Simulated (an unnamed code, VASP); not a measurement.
## Ag in VASP and in the unnamed code

```
Ag
1.0
     2.94010    0.00000    0.00000
    -1.47005    2.54620    0.00000
     0.00000    0.00000    4.76296
Ag
2
Direct
  0.25333 0.62667 0.19000
  0.74667 0.37333 0.81000
```

Change from the starting cell: shortest bond scaled by 0.76, PAW files.

Alike in both runs: task electric field gradients; functional r2SCAN; k mesh 12 × 12 × 6; occupations fermi-dirac, width 0.05 eV; no spin polarisation.

|  | VASP | unnamed code |
| --- | --- | --- |
| version | VASP 6.6.1 | unnamed code |
| potentials or method | VASP PAW PBE potentials, release 64 (Ag_sv_GW) | PAW with the unnamed code's default frozen-core files, scalar-relativistic |
| plane-wave cutoff (eV) | 510 | 500 |
| valence electrons in the cell | 38 | 38 |

VASP gave:

| Property | Result |
| --- | --- |
| rms of the force components (eV/Å) | 4.121 |
| size of Vzz on the site where it differs most (V/Å²) | 21.0 |

What did the unnamed code give for the same quantities?

rms of the force components (eV/Å): 4.118; size of Vzz on the site where it differs most (V/Å²): 20.9.

VASP's potentials were made for PBE, not for r2SCAN. Atom by atom the forces differ by 0.004 eV/Å (rms over components). The functional is the same, so the differences come from potentials, cutoffs and numerics.

How long it took:

|  | VASP | unnamed code |
| --- | --- | --- |
| wall time | not given | 15 s |
| run on | 1 core | 1 thread |
| processor | Intel Xeon 6975P-C (Granite Rapids) | Intel Xeon Platinum 8488C (Sapphire Rapids) |
| launch command | `mpirun -np 1 vasp_std > vasp.out` | `dft run input.yaml --threads 1 --pin off --max-ram 2048MiB --backend cpu --events-out ev --progress --plain --runs-dir out` |

Each run was timed once on a shared host, so it is rough. A run may also have computed things that aren't shown. The unnamed code was a development build.
